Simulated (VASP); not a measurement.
# Sc3Cu2 (R-3m) in VASP: a series of runs

The runs below take Sc3Cu2 through single point, with PBE.

All numbers are computed with VASP 6.6.1; they aren't measurements. Logs are shortened: lines on timing, memory, paths and dates and some standing lists are left out, and cuts for length are marked.

### 1 The cell of the first run

Symmetry: R-3m, No. 166, trigonal system. Conventional cell: a = 3.350 Å, b = 3.350 Å, c = 31.438 Å, α = 90.00°, β = 90.00°, γ = 120.00°. Within 3.6 Å of Sc (site symmetry 3m) lie 3 Cu at 2.73 Å and 9 Sc at 3.35 to 3.37 Å. Within 3.6 Å of Sc (site symmetry -3m) lie 6 Cu at 2.74 Å and 6 Sc at 3.35 Å. Cu (site symmetry 3m) has 6 Sc at 2.73 to 2.74 Å and 6 Cu at 3.35 Å within 3.6 Å.

The cell was generated, and may not be a known phase.

### 2 Single point, PBE

INCAR reads:

```
SYSTEM = Sc3Cu2
  PREC = Accurate
  ENCUT = 520
  EDIFF = 1E-6
  ISMEAR = 0
  SIGMA = 0.1
  LREAL = .False.
  LASPH = .True.
  NELM = 100
  ALGO = Fast
  ISIF = 2
  LWAVE = .False.
  LCHARG = .False.
  GGA = PE
  NBANDS = 36
```

KPOINTS reads:

```
regular mesh
0
Gamma
  6 6 6
  0 0 0
```

POSCAR reads:

```
Sc3Cu2
1.0
    1.6748407228      0.9669697399     10.4791942005
   -1.6748407228      0.9669697399     10.4791942005
    0.0000000000     -1.9339394865     10.4791941999
Sc Cu
3 2
Direct
    0.2104686917      0.2104686917      0.2104686917
    0.7895313083      0.7895313083      0.7895313083
    0.0000000000      0.0000000000      0.0000000000
    0.6050313374      0.6050313374      0.6050313374
    0.3949686626      0.3949686626      0.3949686626
```

Potentials or basis: VASP PAW PBE potentials, release 64 (Sc_sv, Cu).

Started as:

```console
> cat potpaw_PBE.64/Sc_sv/POTCAR potpaw_PBE.64/Cu/POTCAR > POTCAR
> mpirun -np 1 vasp_std > vasp.out
```

OUTCAR:

```text
SYSTEM = Sc3Cu2
   PREC = Accurate
   ENCUT = 520
   EDIFF = 1E-6
   ISMEAR = 0
   LREAL = .False.
   LASPH = .True.
   NELM = 100
   ISIF = 2
   GGA = PE

 ion  position               nearest neighbor table
   1  0.210  0.210  0.210-   4 2.73   4 2.73   4 2.73   2 3.37   2 3.37   2 3.37
   2  0.790  0.790  0.790-   5 2.73   5 2.73   5 2.73   1 3.37   1 3.37   1 3.37
   3  0.000  0.000  0.000-   4 2.74   5 2.74   4 2.74   4 2.74   5 2.74   5 2.74
   4  0.605  0.605  0.605-   1 2.73   1 2.73   1 2.73   3 2.74   3 2.74   3 2.74
   5  0.395  0.395  0.395-   2 2.73   2 2.73   2 2.73   3 2.74   3 2.74   3 2.74

  LATTYP: Found a trigonal (rhomboedric) cell.
 ALAT       =    10.6561547012
 COS(alpha) =     0.9505944218

  Lattice vectors:

 A1 = (   1.6748407228,   0.9669697399,  10.4791942005)
 A2 = (  -1.6748407228,   0.9669697399,  10.4791942005)
 A3 = (   0.0000000000,  -1.9339394865,  10.4791941999)

Analysis of symmetry for initial positions (statically):
=====================================================================
 Subroutine PRICEL returns:
 Original cell was already a primitive cell.

 Routine SETGRP: Setting up the symmetry group for a
 trigonal (rhombohedral) supercell.

 Subroutine GETGRP returns: Found 12 space group operations
 (whereof 12 operations were pure point group operations)
 out of a pool of 12 trial point group operations.

The static configuration has the point symmetry D_3d.

Analysis of symmetry for dynamics (positions and initial velocities):
=====================================================================
 Subroutine PRICEL returns:
 Original cell was already a primitive cell.

 Routine SETGRP: Setting up the symmetry group for a
 trigonal (rhombohedral) supercell.

 Subroutine GETGRP returns: Found 12 space group operations
 (whereof 12 operations were pure point group operations)
 out of a pool of 12 trial point group operations.

The dynamic configuration has the point symmetry D_3d.

 Subroutine INISYM returns: Found 12 space group operations
 (whereof 12 operations are pure point group operations),
 and found     1 'primitive' translations

----------------------------------------------------------------------------------------

                                     Primitive cell

  volume of cell :     101.8276

  direct lattice vectors                    reciprocal lattice vectors
     1.674840723  0.966969740 10.479194201     0.298535851  0.172359754  0.031809062
    -1.674840723  0.966969740 10.479194201    -0.298535851  0.172359754  0.031809062
     0.000000000 -1.933939486 10.479194200     0.000000000 -0.344719508  0.031809061

  length of vectors
    10.656154701 10.656154701 10.656154701     0.346183991  0.346183991  0.346183991

  position of ions in fractional coordinates (direct lattice)
     0.210468692  0.210468692  0.210468692
     0.789531308  0.789531308  0.789531308
     0.000000000  0.000000000  0.000000000
     0.605031337  0.605031337  0.605031337
     0.394968663  0.394968663  0.394968663

  ion indices of the primitive-cell ions
   primitive index   ion index
                 1           1
                 2           2
                 3           3
                 4           4
                 5           5

----------------------------------------------------------------------------------------

 KPOINTS: regular mesh

Automatic generation of k-mesh.
 Grid dimensions read from file:
 generate k-points for:    6    6    6

 Generating k-lattice:

  Cartesian coordinates                     Fractional coordinates (reciprocal lattice)
     0.049755975  0.028726626  0.005301510     0.166666667 -0.000000000  0.000000000
    -0.049755975  0.028726626  0.005301510    -0.000000000  0.166666667  0.000000000
     0.000000000 -0.057453251  0.005301510     0.000000000  0.000000000  0.166666667

  Length of vectors
     0.057697332  0.057697332  0.057697332

  Shift w.r.t. Gamma in fractional coordinates (k-lattice)
     0.000000000  0.000000000  0.000000000

 Subroutine IBZKPT returns following result:
 ===========================================

 Found     32 irreducible k-points:

 Following reciprocal coordinates:
            Coordinates               Weight
  0.000000  0.000000  0.000000      1.000000
  0.166667  0.000000  0.000000      6.000000
  0.333333  0.000000  0.000000      6.000000
  0.500000 -0.000000  0.000000      3.000000
  0.166667  0.166667  0.000000      6.000000
  0.333333  0.166667 -0.000000     12.000000
[... 16 lines left out ...]
  0.500000  0.500000  0.166667      6.000000
 -0.333333  0.500000  0.166667     12.000000
 [... further k-points ...]
   k-points           NKPTS =     32   k-points in BZ     NKDIM =     32   number of bands    NBANDS=     36
   number of dos      NEDOS =    301   number of ions     NIONS =      5
   total plane-waves  NPLWV = 512000
   dimension x,y,z NGX =    80 NGY =   80 NGZ =   80
   dimension x,y,z NGXF=   160 NGYF=  160 NGZF=  160
   ions per type =               3   2
   NGX,Y,Z   is equivalent  to a cutoff of  12.48, 12.48, 12.48 a.u.
   NGXF,Y,Z  is equivalent  to a cutoff of  24.96, 24.96, 24.96 a.u.
 SYSTEM =  Sc3Cu2
   PREC   = accura    normal or accurate (medium, high low for compatibility)
   ISTART =      0    job   : 0-new  1-cont  2-samecut
   ICHARG =      2    charge: 1-file 2-atom 10-const
   ISPIN  =      1    spin polarized calculation?
   LNONCOLLINEAR =      F non collinear calculations
   LSORBIT =      F    spin-orbit coupling
   LASPH  =      T    aspherical Exc in radial PAW
   ENCUT  =  520.0 eV  38.22 Ry    6.18 a.u.  19.81 19.81 19.81*2*pi/ulx,y,z
   NELM   =    100;   NELMIN=  2; NELMDL= -5     # of ELM steps
   EDIFF  = 0.1E-05   stopping-criterion for ELM
   LREAL  =      F    real-space projection
   EDIFFG = 0.1E-04   stopping-criterion for IOM
   NSW    =      0    number of steps for IOM
   IBRION =     -1    ionic relax: 0-MD 1-quasi-New 2-CG
   NFREE  =      0    steps in history (QN), initial steepest desc. (CG)
   ISIF   =      2    stress and relaxation
   ISYM   =      2    0-nonsym 1-usesym 2-fastsym
   POTIM  = 0.5000    time-step for ionic-motion
   TEBEG  =    0.0;   TEEND  =   0.0 temperature during run
   PSTRESS=    0.0 pullay stress
   NELECT =      55.0000    total number of electrons
   NUPDOWN=      -1.0000    fix difference up-down
   EMIN   =  10.00;   EMAX   =-10.00  energy-range for DOS
   EFERMI =   0.00;   METHOD = LEGACY
   ISMEAR =     0;   SIGMA  =   0.10  broadening in eV -4-tet -1-fermi 0-gaus
   EFERMI_NEDOS =   21; number of points for ismear=-14 and -15
   IALGO  =     68    algorithm
   IMIX   =      4    mixing-type and parameters
     AMIX     =   0.40;   BMIX     =  1.00
     AMIX_MAG =   1.60;   BMIX_MAG =  1.00
  volume/ion in A,a.u.               =      20.37       137.43
  Fermi-wavevector in a.u.,A,eV,Ry     =   1.333237  2.519452 24.184624  1.777520
  Thomas-Fermi vector in A             =   2.462110
   LORBIT       =      0    0 simple, 1 ext, 2 COOP (PROOUT), +10 PAW based schemes
   GGA     = PE    functional components
   LHFCALC =     F    Hartree Fock is set to
   AEXX    =    0.0000 exact exchange contribution
   IVDW    =     0    specifies the selected vdW correction
   LEPSILON=     F    determine dielectric tensor
   LRPA    =     F    only Hartree local field effects (RPA)
 non-spin polarized calculation
 RMM-DIIS sequential band-by-band and
 Gauss-broadening in eV      SIGMA  =   0.10
  energy-cutoff  :      520.00
  volume of cell :      101.83
 maximum number of plane-waves:      2763
   NGX = 39   NGY = 39   NGZ = 39

 number of electron      54.9999990 magnetization

 Free energy of the ion-electron system (eV)
  ---------------------------------------------------
  ext. energy  EPLUGINS =         0.00000000
  ---------------------------------------------------
  free energy    TOTEN  =       -25.92903538 eV

  energy without entropy =      -25.89401871  energy(sigma->0) =      -25.91152705

 E-fermi :   4.3023     XC(G=0): -10.3752

 val. band max:        4.3010096097   @ k =  -0.3333   0.5000   0.1667
 cond. band min:       4.3339386061   @ k =  -0.3333   0.1667  -0.0000
 fundamental gap:      0.0329289964
 Fermi energy:         4.3023235912

 k-point     1 :       0.0000    0.0000    0.0000
  band No.  band energies     occupation
      1     -45.3122      2.00000
      2     -45.2923      2.00000
      3     -45.2676      2.00000
      4     -24.0173      2.00000
      5     -23.9241      2.00000
      6     -23.8695      2.00000
[... 28 lines left out ...]
     35       6.9078      0.00000
     36       7.0500      0.00000

 k-point     2 :       0.1667    0.0000    0.0000
  band No.  band energies     occupation
      1     -45.3039      2.00000
      2     -45.2863      2.00000
      3     -45.2604      2.00000
      4     -24.0022      2.00000
      5     -23.9156      2.00000
      6     -23.8873      2.00000
[... 28 lines left out ...]
     35       6.5510      0.00000
     36       6.6884      0.00000

 k-point     3 :       0.3333    0.0000    0.0000
  band No.  band energies     occupation
      1     -45.2866      2.00000
      2     -45.2751      2.00000
      3     -45.2459      2.00000
      4     -23.9985      2.00000
      5     -23.9905      2.00000
      6     -23.9454      2.00000
[... 28 lines left out ...]
     35       6.6956      0.00000
     36       7.1537      0.00000
[... 742 lines left out ...]
 k-point    23 :       0.5000    0.5000    0.1667
  band No.  band energies     occupation
      1     -45.2866      2.00000
      2     -45.2751      2.00000
      3     -45.2459      2.00000
      4     -23.9985      2.00000
      5     -23.9904      2.00000
      6     -23.9449      2.00000
[... 28 lines left out ...]
     35       6.5001      0.00000
     36       7.2613      0.00000

 k-point    24 :      -0.3333    0.5000    0.1667
  band No.  band energies     occupation
      1     -45.2770      2.00000
      2     -45.2704      2.00000
      3     -45.2387      2.00000
      4     -24.0214      2.00000
      5     -24.0087      2.00000
      6     -23.9732      2.00000
[... 28 lines left out ...]
     35       6.4823      0.00000
     36       6.9508      0.00000

 [... further k-points ...]

------------------------ aborting loop because EDIFF is reached ----------------------------------------

  FORCE on cell =-STRESS in cart. coord.  units (eV):
  Direction    XX          YY          ZZ          XY          YZ          ZX
  --------------------------------------------------------------------------------------
  -------------------------------------------------------------------------------------
  Total        0.0362635      0.0362635      0.1056292     -0.0000000     -0.0000000      0.0000000
  in kB        0.5705774      0.5705774      1.6619920     -0.0000000     -0.0000000      0.0000000
  external PRESSURE =       0.9343823 kB  Pullay stress =       0.0000000 kB

 VOLUME and BASIS-vectors are now :
 -----------------------------------------------------------------------------
  energy-cutoff  :      520.00
  volume of cell :      101.83
      direct lattice vectors                 reciprocal lattice vectors
     1.674840723  0.966969740 10.479194201     0.298535851  0.172359754  0.031809062
    -1.674840723  0.966969740 10.479194201    -0.298535851  0.172359754  0.031809062
     0.000000000 -1.933939486 10.479194200     0.000000000 -0.344719508  0.031809061

 POSITION                                       TOTAL-FORCE (eV/Angst)
 -----------------------------------------------------------------------------------
      0.00000     -0.00000      6.61663         0.000000      0.000000     -0.019377
      0.00000     -0.00000     24.82096         0.000000     -0.000000      0.019377
      0.00000      0.00000      0.00000         0.000000      0.000000     -0.000000
      0.00000     -0.00000     19.02072         0.000000      0.000000     -0.007265
      0.00000     -0.00000     12.41686         0.000000     -0.000000      0.007265
 -----------------------------------------------------------------------------------
    total drift:                               -0.000000      0.000000     -0.000000

  FREE ENERGIE OF THE ION-ELECTRON SYSTEM (eV)
  ---------------------------------------------------
  free  energy   TOTEN  =       -25.9290353814 eV

  energy  without entropy=      -25.8940187125  energy(sigma->0) =      -25.91152705
```

It took 20 min on 1 thread of Intel Xeon 6975P-C (Granite Rapids), shared host; peak memory 0.98 GiB.

Results:

* Free energy: -25.9290 eV
* Pressure: 0.1 GPa
* Largest force: 0.019 eV/Å
* Band gap on the k mesh: zero (an odd number of electrons rules out a gap without spin polarisation)

Forces on the atoms (eV/Å):
```
Sc   0.000  0.000 -0.019
Sc   0.000  0.000  0.019
Sc   0.000  0.000  0.000
Cu   0.000  0.000 -0.007
Cu   0.000  0.000  0.007
```

Levels at points of the mesh, in eV from the Fermi level:
```tsv
k point	band 24	band 25	band 26	band 27	band 28	band 29	band 30	band 31
(0.00, 0.00, 0.00)	-2.90	-2.90	-1.09	-0.60	1.11	1.43	1.43	1.57
(0.50, 0.00, 0.00)	-1.72	-1.44	-1.18	-0.61	-0.34	-0.07	0.20	1.13
(0.50, 0.50, 0.00)	-1.67	-1.63	-1.00	-0.56	-0.44	-0.24	0.30	1.11
(0.50, 0.50, 0.50)	-2.90	-2.90	-2.26	0.20	0.86	1.43	1.43	1.65
```

Caveat: the k points lie up to 0.36 Å⁻¹ apart, too coarse for converged energies and pressures of a metal.

### 3 Single point, PBE

This run uses another cell than the first one, of 16.76 Å³/atom.

INCAR reads:

```
SYSTEM = Sc3Cu2
ALGO = Fast ; EDIFF = 1E-6
ENCUT = 520 ; GGA = PE
ISIF = 2 ; ISMEAR = 0
LASPH = .True. ; LCHARG = .False.
LREAL = .False. ; LWAVE = .False.
NBANDS = 36 ; NELM = 80
PREC = Accurate ; SIGMA = 0.1
```

KPOINTS reads:

```
k-points
0
Gamma
  6 6 6
  0 0 0
```

POSCAR reads:

```
Sc3Cu2
1.0
    1.7516135700      1.0112945600      7.8867570600
   -1.7516135700      1.0112945600      7.8867570600
    0.0000000000     -2.0225891300      7.8867570600
Sc Cu
3 2
Direct
    0.2144860000      0.2144860000      0.2144860000
    0.7855140000      0.7855140000      0.7855140000
    0.0000000000      0.0000000000      0.0000000000
    0.5992919800      0.5992919800      0.5992919800
    0.4007080200      0.4007080200      0.4007080200
```

Potentials or basis: VASP PAW PBE potentials, release 64 (Sc_sv, Cu).

Started as:

```console
> cat potpaw_PBE.64/Sc_sv/POTCAR potpaw_PBE.64/Cu/POTCAR > POTCAR
> mpirun -np 1 vasp_std > vasp.out
```

It took 7.1 min on 1 thread of Intel Xeon 6975P-C (Granite Rapids), shared host; peak memory 0.6 GiB.

Results (log left out):

```yaml
Free_energy: -24.0591 eV
Pressure: 25.0 GPa
Largest_force: 1.802 eV/Å
Band_gap_on_the_k_mesh: zero (an odd number of electrons rules out a gap without spin polarisation)
```

Forces in eV/Å, atoms in the order of the input:
```
Sc   0.000  0.000 -1.802
Sc   0.000  0.000  1.802
Sc   0.000  0.000  0.000
Cu   0.000  0.000  1.098
Cu   0.000  0.000 -1.098
```

Stress tensor (GPa, compression positive):
```
25.47  0.00  0.00
 0.00 25.47  0.00
 0.00  0.00 24.08
```

Levels at points of the mesh, in eV from the Fermi level:
```csv
k point,band 24,band 25,band 26,band 27,band 28,band 29,band 30,band 31,band 32,band 33
"(0.00, 0.00, 0.00)",-4.18,-3.87,-0.30,0.33,0.33,0.87,1.24,1.24,1.98,1.98
"(0.50, 0.00, 0.00)",-2.93,-2.90,-1.30,-0.76,-0.09,0.12,0.26,0.38,1.53,2.08
"(0.50, 0.50, 0.00)",-3.09,-2.74,-1.55,-0.67,-0.07,0.18,0.44,0.66,0.93,1.62
"(0.50, 0.50, 0.50)",-4.25,-2.73,-0.68,0.51,0.51,1.13,1.13,1.38,1.68,1.68
```

Caveat: the cell stands under pressure; forces of over 1 eV/Å act on the atoms, so gaps and moduli don't describe the material at rest.

The gap in the log of VASP goes by the Fermi energy; the results here count the filled bands.